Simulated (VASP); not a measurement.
A run of VASP 6.6.1:

INCAR

```
SYSTEM = SiC
ALGO     = Normal         ! electronic algorithm
EDIFF    = 1E-7           ! SCF threshold, eV
EDIFFG   = -0.01          ! ionic threshold
ENCUT    = 600            ! plane-wave cutoff, eV
GGA      = PE             ! functional
GGA_COMPAT= .False.      
IBRION   = 2              ! ionic algorithm
ISIF     = 3              ! what is computed and relaxed
ISMEAR   = 0              ! smearing method
LASPH    = .True.         ! aspherical terms in the spheres
LCHARG   = .False.        ! write CHGCAR
LREAL    = .False.        ! projectors in reciprocal space
LWAVE    = .False.        ! write WAVECAR
NELM     = 120            ! most SCF steps
NELMIN   = 4            
NSW      = 80             ! ionic steps
PREC     = Accurate       ! precision mode
PSTRESS  = 1300.0       
SIGMA    = 0.1            ! smearing width, eV
```

File KPOINTS:

```
k-points
0
Gamma
  14 14 14
  0 0 0
```

The input POSCAR:

```
SiC
1.0
   -1.6825774822      1.4337111457      1.4455997082
    1.6825774822     -1.4337111457      1.4455997082
    1.6825774822      1.4337111457     -1.4455997082
Si C
1 1
Selective dynamics
Direct
    0.0000000000      0.0000000000      0.0000000000  F F F
    0.8500000000      0.3500000000      0.5000000000  F F F
```

Potentials or basis: VASP PAW PBE potentials, release 64 (Si, C).

Run with:

```bash
$ cat potpaw_PBE.64/Si/POTCAR potpaw_PBE.64/C/POTCAR > POTCAR
$ mpirun -np 1 vasp_std > vasp.out
```

Hardware: 1 thread of Intel Xeon 8259CL, on a shared host.

Q: How long does it take, and how much memory?

A: Run time: 2.7 min on 1 thread of Intel Xeon 8259CL, with other jobs on the host, peak memory 0.19 GiB. Counts: scf iterations 71, k points 428, ion steps 11.
